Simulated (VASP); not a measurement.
# Ge2SbO (P6_3/mmc) in VASP: a series of runs, part 2 of 2

VASP 6.6.1. Earlier steps stand in the parts before.

**4. Single point, PBE**

This run uses another cell than the first one, of 18.99 Å³/atom, 0.992 times its volume.

Input file INCAR:

```
PREC     = Accurate       # precision mode
ENCUT    = 520            # plane-wave cutoff, eV
EDIFF    = 1E-6           # SCF threshold, eV
ISMEAR   = 0              # smearing method
SIGMA    = 0.1            # smearing width, eV
LREAL    = F              # projectors in reciprocal space
LASPH    = T              # aspherical terms in the spheres
NELM     = 100            # most SCF steps
ALGO     = Normal         # electronic algorithm
ISIF     = 2              # what is computed and relaxed
LWAVE    = F              # write WAVECAR
LCHARG   = T              # write CHGCAR
GGA      = PE             # functional
LELF     = T              # ELF
LVHAR    = T            
NBANDS   = 49             # bands
```

Input file KPOINTS:

```
regular mesh
0
Gamma
  12 12 2
```

Input file POSCAR:

```
Ge2SbO
1.0
    3.0618332494      0.0000000000      0.0000000000
   -1.5309166247      2.6516253761      0.0000000000
    0.0000000000      0.0000000000     18.7075849860
Ge Sb O
4 2 2
Direct
    0.3333333333      0.6666666667      0.0826463884
    0.6666666667      0.3333333333      0.5826463884
    0.3333333333      0.6666666667      0.4173536116
    0.6666666667      0.3333333333      0.9173536116
    0.3333333333      0.6666666667      0.2500000000
    0.6666666667      0.3333333333      0.7500000000
    0.0000000000      0.0000000000      0.0000000000
    0.0000000000      0.0000000000      0.5000000000
```

Potentials or basis: VASP PAW PBE potentials, release 64 (Ge_d, Sb, O).

Run with:

```bash
$ cat potpaw_PBE.64/Ge_d/POTCAR potpaw_PBE.64/Sb/POTCAR potpaw_PBE.64/O/POTCAR > POTCAR
$ mpirun -np 1 vasp_std > vasp.out
```

OUTCAR:

```text
PREC = Accurate
   ENCUT = 520
   EDIFF = 1E-6
   ISMEAR = 0
   LREAL = F
   LASPH = T
   NELM = 100
   ISIF = 2
   GGA = PE

 ion  position               nearest neighbor table
   1  0.333  0.667  0.083-   7 2.35   7 2.35   7 2.35   5 3.13
   2  0.667  0.333  0.583-   8 2.35   8 2.35   8 2.35   6 3.13
   3  0.333  0.667  0.417-   8 2.35   8 2.35   8 2.35   5 3.13
   4  0.667  0.333  0.917-   7 2.35   7 2.35   7 2.35   6 3.13
   5  0.333  0.667  0.250-   1 3.13   3 3.13
   6  0.667  0.333  0.750-   2 3.13   4 3.13
   7  0.000  0.000  0.000-   1 2.35   4 2.35   1 2.35   4 2.35   4 2.35   1 2.35
   8  0.000  0.000  0.500-   2 2.35   3 2.35   3 2.35   2 2.35   2 2.35   3 2.35

  LATTYP: Found a hexagonal cell.
 ALAT       =     3.0618332494
 C/A-ratio  =     6.1099293992

  Lattice vectors:

 A1 = (   3.0618332494,   0.0000000000,   0.0000000000)
 A2 = (  -1.5309166247,   2.6516253761,   0.0000000000)
 A3 = (   0.0000000000,   0.0000000000,  18.7075849860)

Analysis of symmetry for initial positions (statically):
=====================================================================
 Subroutine PRICEL returns:
 Original cell was already a primitive cell.

 Routine SETGRP: Setting up the symmetry group for a
 hexagonal supercell.

 Subroutine GETGRP returns: Found 24 space group operations
 (whereof 12 operations were pure point group operations)
 out of a pool of 24 trial point group operations.

The static configuration has the point symmetry D_3d.
 The point group associated with its full space group is D_6h.

Analysis of symmetry for dynamics (positions and initial velocities):
=====================================================================
 Subroutine PRICEL returns:
 Original cell was already a primitive cell.

 Routine SETGRP: Setting up the symmetry group for a
 hexagonal supercell.

 Subroutine GETGRP returns: Found 24 space group operations
 (whereof 12 operations were pure point group operations)
 out of a pool of 24 trial point group operations.

The dynamic configuration has the point symmetry D_3d.
 The point group associated with its full space group is D_6h.

 Subroutine INISYM returns: Found 24 space group operations
 (whereof 12 operations are pure point group operations),
 and found     1 'primitive' translations

----------------------------------------------------------------------------------------

                                     Primitive cell

  volume of cell :     151.8838

  direct lattice vectors                    reciprocal lattice vectors
     3.061833249  0.000000000  0.000000000     0.326601718  0.188563590  0.000000000
    -1.530916625  2.651625376  0.000000000     0.000000000  0.377127180  0.000000000
     0.000000000  0.000000000 18.707584986     0.000000000  0.000000000  0.053454254

  length of vectors
     3.061833249  3.061833249 18.707584986     0.377127180  0.377127180  0.053454254

  position of ions in fractional coordinates (direct lattice)
     0.333333333  0.666666667  0.082646388
     0.666666667  0.333333333  0.582646388
     0.333333333  0.666666667  0.417353612
     0.666666667  0.333333333  0.917353612
     0.333333333  0.666666667  0.250000000
[... 38 lines left out ...]

 Found     38 irreducible k-points:

 Following reciprocal coordinates:
            Coordinates               Weight
  0.000000  0.000000  0.000000      1.000000
  0.083333  0.000000  0.000000      6.000000
  0.166667  0.000000  0.000000      6.000000
  0.250000  0.000000  0.000000      6.000000
  0.333333  0.000000  0.000000      6.000000
  0.416667  0.000000  0.000000      6.000000
[... 16 lines left out ...]
  0.250000  0.000000  0.500000      6.000000
  0.333333  0.000000  0.500000      6.000000
 [... further k-points ...]
   k-points           NKPTS =     38   k-points in BZ     NKDIM =     38   number of bands    NBANDS=     49
   number of dos      NEDOS =    301   number of ions     NIONS =      8
   total plane-waves  NPLWV =  80640
   dimension x,y,z NGX =    24 NGY =   24 NGZ =  140
   dimension x,y,z NGXF=    48 NGYF=   48 NGZF=  280
   ions per type =               4   2   2
   NGX,Y,Z   is equivalent  to a cutoff of  13.03, 13.03, 12.44 a.u.
   NGXF,Y,Z  is equivalent  to a cutoff of  26.06, 26.06, 24.88 a.u.
 SYSTEM =  unknown system
   PREC   = accura    normal or accurate (medium, high low for compatibility)
   ISTART =      0    job   : 0-new  1-cont  2-samecut
   ICHARG =      2    charge: 1-file 2-atom 10-const
   ISPIN  =      1    spin polarized calculation?
   LNONCOLLINEAR =      F non collinear calculations
   LSORBIT =      F    spin-orbit coupling
   LASPH  =      T    aspherical Exc in radial PAW
   ENCUT  =  520.0 eV  38.22 Ry    6.18 a.u.   5.69  5.69 34.78*2*pi/ulx,y,z
   NELM   =    100;   NELMIN=  2; NELMDL= -5     # of ELM steps
   EDIFF  = 0.1E-05   stopping-criterion for ELM
   LREAL  =      F    real-space projection
   EDIFFG = 0.1E-04   stopping-criterion for IOM
   NSW    =      0    number of steps for IOM
   IBRION =     -1    ionic relax: 0-MD 1-quasi-New 2-CG
   NFREE  =      0    steps in history (QN), initial steepest desc. (CG)
   ISIF   =      2    stress and relaxation
   ISYM   =      2    0-nonsym 1-usesym 2-fastsym
   POTIM  = 0.5000    time-step for ionic-motion
   TEBEG  =    0.0;   TEEND  =   0.0 temperature during run
   PSTRESS=    0.0 pullay stress
   NELECT =      78.0000    total number of electrons
   NUPDOWN=      -1.0000    fix difference up-down
   EMIN   =  10.00;   EMAX   =-10.00  energy-range for DOS
   EFERMI =   0.00;   METHOD = LEGACY
   ISMEAR =     0;   SIGMA  =   0.10  broadening in eV -4-tet -1-fermi 0-gaus
   EFERMI_NEDOS =   21; number of points for ismear=-14 and -15
   IALGO  =     38    algorithm
   IMIX   =      4    mixing-type and parameters
     AMIX     =   0.40;   BMIX     =  1.00
     AMIX_MAG =   1.60;   BMIX_MAG =  1.00
  volume/ion in A,a.u.               =      18.99       128.12
  Fermi-wavevector in a.u.,A,eV,Ry     =   1.311000  2.477430 23.384604  1.718720
  Thomas-Fermi vector in A             =   2.441491
   LORBIT       =      0    0 simple, 1 ext, 2 COOP (PROOUT), +10 PAW based schemes
   GGA     = PE    functional components
   LHFCALC =     F    Hartree Fock is set to
   AEXX    =    0.0000 exact exchange contribution
   IVDW    =     0    specifies the selected vdW correction
   LEPSILON=     F    determine dielectric tensor
   LRPA    =     F    only Hartree local field effects (RPA)
 non-spin polarized calculation
 Gauss-broadening in eV      SIGMA  =   0.10
  energy-cutoff  :      520.00
  volume of cell :      151.88
 maximum number of plane-waves:      4118
 NGX is ok and might be reduce to    24
   NGX = 11   NGY = 11   NGZ = 69

 number of electron      77.9999976 magnetization

 Free energy of the ion-electron system (eV)
  ---------------------------------------------------
  ext. energy  EPLUGINS =         0.00000000
  ---------------------------------------------------
  free energy    TOTEN  =       -36.44716999 eV

  energy without entropy =      -36.41769692  energy(sigma->0) =      -36.43243345

 E-fermi :   6.7183     XC(G=0): -10.6169

 val. band max:        6.7137142944   @ k =   0.4167   0.1667   0.0000
 cond. band min:       6.7410438611   @ k =   0.1667   0.1667   0.0000
 fundamental gap:      0.0273295666
 Fermi energy:         6.7182505126

 k-point     1 :       0.0000    0.0000    0.0000
  band No.  band energies     occupation
      1     -18.4414      2.00000
      2     -18.4413      2.00000
      3     -18.4353      2.00000
      4     -18.4353      2.00000
      5     -18.3953      2.00000
      6     -18.3953      2.00000
[... 1237 lines left out ...]
     48      11.5072      0.00000
     49      11.6055      0.00000

 [... further k-points ...]
[... 5 lines left out ...]
  --------------------------------------------------------------------------------------
  -------------------------------------------------------------------------------------
  Total        0.0552147      0.0552147      0.0617915      0.0000000      0.0000000      0.0000000
  in kB        0.5824441      0.5824441      0.6518203      0.0000000      0.0000000      0.0000000
  external PRESSURE =       0.6055695 kB  Pullay stress =       0.0000000 kB

 VOLUME and BASIS-vectors are now :
 -----------------------------------------------------------------------------
  energy-cutoff  :      520.00
  volume of cell :      151.88
      direct lattice vectors                 reciprocal lattice vectors
     3.061833249  0.000000000  0.000000000     0.326601718  0.188563590  0.000000000
    -1.530916625  2.651625376  0.000000000     0.000000000  0.377127180  0.000000000
     0.000000000  0.000000000 18.707584986     0.000000000  0.000000000  0.053454254

 POSITION                                       TOTAL-FORCE (eV/Angst)
 -----------------------------------------------------------------------------------
     -0.00000      1.76775      1.54611         0.000000      0.000000      0.022407
      1.53092      0.88388     10.89991         0.000000      0.000000      0.022407
     -0.00000      1.76775      7.80768         0.000000     -0.000000     -0.022407
      1.53092      0.88388     17.16147        -0.000000     -0.000000     -0.022407
     -0.00000      1.76775      4.67690        -0.000000      0.000000      0.000000
      1.53092      0.88388     14.03069         0.000000     -0.000000      0.000000
      0.00000      0.00000      0.00000        -0.000000     -0.000000      0.000000
      0.00000      0.00000      9.35379        -0.000000     -0.000000      0.000000
 -----------------------------------------------------------------------------------
    total drift:                               -0.000000      0.000000      0.000000

  FREE ENERGIE OF THE ION-ELECTRON SYSTEM (eV)
  ---------------------------------------------------
  free  energy   TOTEN  =       -36.4471699920 eV

  energy  without entropy=      -36.4176969164  energy(sigma->0) =      -36.43243345
```

It took 2.4 min on 1 thread of Intel Xeon 6975P-C (Granite Rapids), shared host; peak memory 0.41 GiB.

Results:

- Free energy: -36.4472 eV
- Pressure: 0.1 GPa
- Largest force: 0.022 eV/Å
- Band gap on the k mesh: zero (band 39 reaches 10.62 eV, above the bottom of band 40 at 5.28 eV)

Forces on the atoms (eV/Å):
```
Ge   0.000  0.000  0.022
Ge   0.000  0.000  0.022
Ge   0.000  0.000 -0.022
Ge   0.000  0.000 -0.022
Sb   0.000  0.000  0.000
Sb   0.000  0.000  0.000
O    0.000  0.000  0.000
O    0.000  0.000  0.000
```

Caveat: spin-orbit coupling is left out, which moves the levels of the heavy elements.

**5. Relaxation of cell and atoms, PBE**

This run uses another cell than the first one, of 19.93 Å³/atom, 1.042 times its volume.

Input file INCAR:

```
SYSTEM = Ge2SbO
ALGO = Normal
EDIFF = 1E-7
EDIFFG = -0.04
ENCUT = 600
GGA = PE
IBRION = 2
ISIF = 3
ISMEAR = 0
LASPH = .TRUE.
LCHARG = .FALSE.
LREAL = .FALSE.
LWAVE = .FALSE.
NELM = 60
NSW = 90
PREC = Accurate
SIGMA = 0.1
```

Input file KPOINTS:

```
k-points
0
G
  6 6 2
  0 0 0
```

Input file POSCAR:

```
Ge2SbO
1.0
    3.6348410100      0.0000000000      0.0000000000
   -1.8174205000      3.1478646500      0.0000000000
    0.0000000000      0.0000000000     13.9331492600
Ge Sb O
4 2 2
Direct
    0.3333333300      0.6666666700      0.0881000000
    0.6666666700      0.3333333300      0.5881000000
    0.3333333300      0.6666666700      0.4119000000
    0.6666666700      0.3333333300      0.9119000000
    0.3333333300      0.6666666700      0.2500000000
    0.6666666700      0.3333333300      0.7500000000
    0.0000000000      0.0000000000      0.0000000000
    0.0000000000      0.0000000000      0.5000000000
```

Run with:

```bash
$ cat potpaw_PBE.64/Ge_d/POTCAR potpaw_PBE.64/Sb/POTCAR potpaw_PBE.64/O/POTCAR > POTCAR
$ mpirun -np 1 vasp_std > vasp.out
```

Wall time 22 min (1 thread of Intel Xeon 6975P-C (Granite Rapids), shared host); peak memory 0.4 GiB.

The run converged. Its results:

* Free energy: -35.9819 eV
* Relaxed volume: 19.07 Å³/atom
* Relaxed cell: a = 3.128 Å, b = 3.128 Å, c = 18.005 Å, α = 90.00°, β = 90.00°, γ = 120.00°
* Space group after relaxing (to 0.05 Å): P6_3/mmc (No. 194)
* Energy gained by relaxing: 768.8 meV/atom
* Ionic steps: 17
* Pressure after relaxing: 0.0 GPa
* Largest force after relaxing: 0.030 eV/Å
* Band gap on the k mesh: zero (band 39 reaches 10.99 eV, above the bottom of band 40 at 5.65 eV)

Forces on the atoms (eV/Å):
```
Ge   0.000  0.000  0.030
Ge   0.000  0.000  0.030
Ge   0.000  0.000 -0.030
Ge   0.000  0.000 -0.030
Sb   0.000  0.000  0.000
Sb   0.000  0.000  0.000
O    0.000  0.000  0.000
O    0.000  0.000  0.000
```

Stress tensor (GPa, compression positive):
```
 0.01  0.00  0.00
 0.00  0.01  0.00
 0.00  0.00 -0.12
```

The path:
```
step  energy change (eV)  largest force (eV/Å)  pressure (GPa)  volume (Å³)
   1              0.0000                5.5409           15.17       159.42
   2             -4.4770                0.2448           -6.31       201.79
   3             -4.9234                0.1617           -4.09       185.37
   4             -4.9243                0.1075           -4.37       186.32
   5             -5.2902                0.4461           -0.99       172.44
   6             -5.3214                0.6845            0.49       168.07
   7             -5.4762                0.7766            0.18       166.50
   8             -5.9743                0.6023           -1.06       161.27
   9             -5.2043                1.6661           -2.42       148.65
  10             -6.1003                0.1172           -1.91       158.94
  11             -6.1130                0.0374           -2.09       158.02
  12             -6.0609                0.1915            2.24       145.35
  13             -6.1428                0.0701           -0.59       153.23
  14             -6.1429                0.0717           -0.56       153.08
  15             -6.1465                0.1536            0.42       152.17
  16             -6.1489                0.0653            0.02       152.53
  17             -6.1501                0.0297           -0.03       152.55
```

Final structure:
```yaml
crystal:
  lattice:
    - [3.12780, 0.00000, 0.00000]
    - [-1.56390, 2.70876, 0.00000]
    - [0.00000, 0.00000, 18.00499]
  atoms:
    - { symbol: Ge, position: [0.33333, 0.66667, 0.08438] }
    - { symbol: Ge, position: [0.66667, 0.33333, 0.58438] }
    - { symbol: Ge, position: [0.33333, 0.66667, 0.41562] }
    - { symbol: Ge, position: [0.66667, 0.33333, 0.91562] }
    - { symbol: Sb, position: [0.33333, 0.66667, 0.25000] }
    - { symbol: Sb, position: [0.66667, 0.33333, 0.75000] }
    - { symbol: O, position: [0.00000, 0.00000, 0.00000] }
    - { symbol: O, position: [0.00000, 0.00000, 0.50000] }
```

Levels at points of the mesh, in eV from the Fermi level:
```tsv
k point	band 34	band 35	band 36	band 37	band 38	band 39	band 40	band 41	band 42	band 43
(0.00, 0.00, 0.00)	-3.25	-3.25	-0.79	-0.26	2.18	3.21	5.43	5.82	5.82	6.18
(0.50, 0.00, 0.00)	-4.02	-3.90	-2.69	-2.63	-2.18	-0.70	-0.37	0.26	1.11	2.55
(0.00, 0.00, 0.50)	-3.25	-2.02	-2.02	1.01	1.01	4.42	4.42	5.93	5.93	5.93
(0.50, 0.00, 0.50)	-4.03	-3.30	-3.30	-2.45	-2.45	-0.10	-0.10	0.20	0.20	2.78
```

Caveat: spin-orbit coupling is left out, which moves the levels of the heavy elements.

**6. The runs side by side**

| task | cell | k mesh | cutoff (eV) | gap on the mesh (eV) | pressure (GPa) | largest force (eV/Å) |
| --- | --- | --- | --- | --- | --- | --- |
| single point | a = 3.121, b = 3.121, c = 18.141 Å, angles 90.0, 90.0, 120.0°, 8 atoms | 6 × 6 × 2 | 520 | none | 0.1 | 0.03 |
| single point | a = 3.635, b = 3.635, c = 13.933 Å, angles 90.0, 90.0, 120.0°, 8 atoms | 6 × 6 × 2 | 520 | none | 15.2 | 5.54 |
| single point | a = 3.062, b = 3.062, c = 18.708 Å, angles 90.0, 90.0, 120.0°, 8 atoms | 12 × 12 × 2 | 520 | none | 0.1 | 0.02 |
| relaxation of cell and atoms | relaxed from a = 3.635, b = 3.635, c = 13.933 Å, angles 90.0, 90.0, 120.0°, 8 atoms | 6 × 6 × 2 | 600 | none | 0.0 | 0.03 |

Alike in all rows: level PBE; potentials or basis VASP PAW PBE potentials, release 64 (Ge_d, Sb, O); no spin polarisation; smearing gaussian 0.1 eV.

Caveats: some runs use coarse meshes; spin-orbit coupling is left out, which moves the levels of the heavy elements; forces of over 1 eV/Å act on the atoms, so gaps and moduli don't describe the material at rest (some runs).

Absolute energies hang on the potentials; compare differences alone.
